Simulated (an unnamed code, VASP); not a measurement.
## Two plane-wave programs on Ga

```
Ga
1.0
     0.00000    1.96279    1.96279
     1.96279    0.00000    1.96279
     1.96279    1.96279    0.00000
Ga
1
Cartesian
  0.0000 0.0000 0.0000
```

Alike in both runs: task single point; functional LDA; k mesh 15 × 15 × 15; occupations fermi-dirac, width 0.1 eV; no spin polarisation.

```csv
,VASP,unnamed code
version,VASP 6.6.1,unnamed code
potentials or method,"VASP PAW LDA potentials, release 64 (Ga_d), cutoff 520 eV","plane waves (420 eV) with PAW, scalar-relativistic"
valence electrons in the cell,13,13
```

The unnamed code gave:

* pressure (GPa): 10.8

Q: Which values does VASP return?

A: Pressure (GPa): 11.1.

LDA's correlation is that of Perdew and Zunger in VASP and of Perdew and Wang (1992) in the unnamed code.

Time and hardware:

- unnamed code: 1.4 s of wall time on 2 threads of an Intel Xeon Platinum 8375C (Ice Lake).

Each run was timed once on a host shared with other jobs, which can slow it. A run may also have computed things that aren't shown. The unnamed code was a development build.
